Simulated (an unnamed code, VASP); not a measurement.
Ta in VASP and in the unnamed code

```
CELL_PARAMETERS angstrom
-1.62349 1.62349 1.62349
1.62349 -1.62349 1.62349
1.62349 1.62349 -1.62349
ATOMIC_POSITIONS crystal
Ta 0.00000 0.00000 0.00000
```

Alike in both runs: functional LDA; k mesh 8 × 8 × 8; occupations gaussian, width 0.1 eV; no spin polarisation.

The unnamed code relaxed the structure, and its values are those at the end. VASP's run is a single point on that final structure, the one shown.

```csv
,VASP,unnamed code
version,VASP 6.6.1,unnamed code
potentials or method,"VASP PAW LDA potentials, release 64 (Ta_pv), cutoff 520 eV","scalar-relativistic, plane waves, PAW"
valence electrons in the cell,11,13
```

The unnamed code gave:

* gap on the k mesh at the Fermi level (eV): none
* pressure (GPa): 0.0

Task: What did VASP give for the same quantities?

Result: gap on the k mesh at the Fermi level (eV): none; pressure (GPa): 1.0.

LDA's correlation is that of Perdew and Zunger in VASP and of Perdew and Wang (1992) in the unnamed code. A gap of «none» marks a metal or a gap that the smearing closes. VASP's potentials hold 11 valence electrons a cell and the unnamed code's 13, so a difference there can come from the potentials and not from the codes.

Neither program's run includes spin-orbit coupling.

How long it took:

- unnamed code: 1.4 s of wall time on 3 threads of an Intel Xeon at 2.3 GHz, started by `dft run input.yaml --threads 3 --pin off --max-ram 6144MiB --backend cpu --events-out ev --progress --plain --runs-dir out`.

Each time is that of a single run on a host shared with other jobs, which can slow it. The unnamed code's time covers its whole relaxation, of 5 steps. The unnamed code was a development build. These times show the scale of the cost.
